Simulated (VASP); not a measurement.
Input of a VASP 6.6.1 run:

INCAR

```
ALGO     = Normal         # electronic algorithm
EDIFF    = 1E-7           # SCF threshold, eV
ENCUT    = 520            # plane-wave cutoff, eV
GGA      = CA             # functional
ISIF     = 2              # what is computed and relaxed
ISMEAR   = 0              # smearing method
LASPH    = True           # aspherical terms in the spheres
LCHARG   = False          # write CHGCAR
LREAL    = False          # projectors in reciprocal space
LWAVE    = False          # write WAVECAR
NBANDS   = 17             # bands
NELM     = 80             # most SCF steps
PREC     = Accurate       # precision mode
SIGMA    = 0.05           # smearing width, eV
```

The input KPOINTS:

```
k-points
0
Gamma
  5 5 5
```

File POSCAR:

```
Mg3Zr
1.0
   -0.0044885738      3.4599014956      3.4671286114
    3.4727072708     -0.0102916953      3.4729318636
    3.4714367707      3.4644342457     -0.0090213792
Mg Zr
3 1
Direct
    0.0028710088      0.0037590601     -0.0055608547
    0.2567503276      0.2505571930      0.2432531525
    0.7562908907      0.7533227041      0.7484008273
    0.5024977574      0.5122107747      0.4882288508
```

Potentials or basis: VASP PAW LDA potentials, release 64 (Mg, Zr_sv).

Launch:

```sh
$ cat potpaw_LDA.64/Mg/POTCAR potpaw_LDA.64/Zr_sv/POTCAR > POTCAR
$ mpirun -np 1 vasp_std > vasp.out
```

Question: Estimate the band gap on the k mesh.

Answer: Zero (bands 9 and 10 overlap by 0.52 eV).

Question: Predict the pressure.

Answer: -1.5 GPa.

Question: Predict the largest force.

Answer: 0.283 eV/Å.

Forces in eV/Å, atoms in the order of the input:
```
Mg   0.000  0.045  0.032
Mg   0.089 -0.107  0.070
Mg  -0.034 -0.179  0.035
Zr  -0.055  0.241 -0.138
```

Time and hardware: the LDA single point behind this (4 atoms in its input) took 2.2 min (wall time) on one MPI rank of Intel Xeon 8259CL. The host was shared with other jobs, which can slow a run.
